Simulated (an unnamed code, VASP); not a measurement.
**Two plane-wave programs on H**

Contents of INCAR:

```
SYSTEM = H
PREC = Accurate ; ENCUT = 600
EDIFF = 1E-6 ; ISMEAR = -1
SIGMA = 0.05 ; LREAL = .False.
LASPH = .True. ; NELM = 80
ALGO = Normal ; ISIF = 3
LWAVE = .False. ; LCHARG = .False.
GGA = B5 ; ALDAX = 1.0
AGGAX = 1.0 ; AGGAC = 1.0
ALDAC = 0.0 ; IBRION = 2
NSW = 60 ; EDIFFG = -0.01
```

File KPOINTS:

```
regular mesh
0
Gamma
  11 11 11
  0 0 0
```

The input POSCAR:

```
H
1.0
   -1.6915344700      1.6915344700      2.0584739900
    1.6915344700     -1.6915344700      2.0584739900
    1.6915344700      1.6915344700     -2.0584739900
H
2
Direct
    0.0901377100      0.0901377100      0.0000000000
    0.9098622900      0.9098622900      0.0000000000
```

input.yaml

```yaml
crystal:
  lattice:
    - [-1.69153447, 1.69153447, 2.05847399]
    - [1.69153447, -1.69153447, 2.05847399]
    - [1.69153447, 1.69153447, -2.05847399]
  atoms:
    - { symbol: H, position: [0.09013771, 0.09013771, 0.0] }
    - { symbol: H, position: [0.90986229, 0.90986229, 0.0] }
hamiltonian:
  xc: blyp
  pseudopotentials: { kind: paw }
kpoints:
  mp_grid: { grid: [11, 11, 11] }
scf:
  occupations: { method: fermi_dirac, width: 0.05 }
output:
  forces: true
  stress: true
  eigenvalues: true
relax:
  f_tol: 0.01
  max_steps: 40
  cell: { stress_tol: 0.05 }
```

Alike in both runs: task relaxation of cell and atoms; functional BLYP; k mesh 11 × 11 × 11; occupations fermi-dirac, width 0.05 eV; no spin polarisation.

```csv
,VASP,unnamed code
version,VASP 6.6.1,unnamed code
potentials or method,"VASP PAW PBE potentials, release 64 (H)",unnamed-code PAW
plane-wave cutoff (eV),600,420
valence electrons in the cell,2,2
```

```csv
,VASP,unnamed code,unnamed code less VASP
"gap on the k mesh at the Fermi level, each at its own relaxed structure (eV)",9.51,10.00,+0.488
relaxed volume (Å³/atom),15.79,32.81,+17.015
relaxed cell length with the largest relative difference (Å),3.479,4.443,+0.9644
```

VASP's potentials were made for PBE, not for BLYP. One of these differences is far larger than is usual between the two programs; its cause wasn't traced.

Noted on VASP's run: the volume moved by over 15 %. Noted on the unnamed code's run: the potentials were made for another functional, which shifts forces and pressure; the volume moved by over 15 %; odd divisions of the mesh miss points on the zone boundary, where band edges often lie, so the gap on the mesh can be too wide; the plane-wave basis is chosen anew once the cell has moved, so the energies of steps on either side of that aren't comparable.

Time and hardware:

- unnamed code: 20 s of wall time on 2 threads of an Arm Neoverse V2, started by `dft run input.yaml --threads 2 --pin off --max-ram 5632MiB --backend cpu --events-out ev --progress --plain --runs-dir out`.

Each time is that of a single run on a shared host, so it is rough. The unnamed code's time covers its whole relaxation, of 25 steps. The unnamed code was a development build. These times show the scale of the cost.
